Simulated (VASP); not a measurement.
Set up this calculation in VASP 6.6.1, as the native input.

* Task: single point
* Functional: LDA
* Potentials or basis: VASP PAW LDA potentials, release 64 (Ta_pv)
* Cutoff: 500 eV
* k mesh: 13 × 13 × 13
* Occupations: fermi-dirac, width 0.1 eV
* Spin: non-collinear spin, zero start, spin-orbit coupling
* Starting moments: [[0.0, 0.0, 0.0]] μB
* Dipole correction: no
* Further INCAR settings: ALGO = Normal; EDIFF = 1e-06; NBANDS = 22

The structure of Ta lies in POSCAR:

```
Ta
1.0
    0.0000000000      2.0707127538      2.0707127538
    2.0707127538      0.0000000000      2.0707127538
    2.0707127538      2.0707127538      0.0000000000
Ta
1
Direct
    0.0000000000      0.0000000000      0.0000000000
```

This isn't the form of Ta at room conditions, which is bcc.

These files were run (other wordings do the same):

INCAR

```
SYSTEM = Ta
PREC     = Accurate       ! precision mode
ENCUT    = 500            ! plane-wave cutoff, eV
EDIFF    = 1E-6           ! SCF threshold, eV
ISMEAR   = -1             ! smearing method
SIGMA    = 0.1            ! smearing width, eV
LREAL    = .False.        ! projectors in reciprocal space
LASPH    = .True.         ! aspherical terms in the spheres
NELM     = 200            ! most SCF steps
ALGO     = Normal         ! electronic algorithm
ISIF     = 2              ! what is computed and relaxed
LWAVE    = .False.        ! write WAVECAR
LCHARG   = .False.        ! write CHGCAR
MAGMOM   = 0 0 0          ! initial moments
LORBIT   = 11             ! projections on sites
LSORBIT  = .True.         ! spin-orbit coupling
GGA_COMPAT= .False.      
LORBMOM  = .True.       
LMAXMIX  = 4              ! l up to which the mixer works
NBANDS   = 22             ! bands
```

KPOINTS

```
regular mesh
0
Gamma
  13 13 13
  0 0 0
```

Potentials or basis: VASP PAW LDA potentials, release 64 (Ta_pv).

Command:

```bash
$ cat potpaw_LDA.64/Ta_pv/POTCAR > POTCAR
$ mpirun -np 1 vasp_ncl > vasp.out
```

It gave:

```
Pressure                                              : 0.3 GPa
Net moment                                            : 0.00 μB per cell
Valence electrons inside the program's atomic spheres : Ta 8.98
```

It took 56 s on 1 thread of Intel(R) Xeon(R) Processor (Emerald Rapids), with other jobs on the host, peak memory 0.2 GiB.
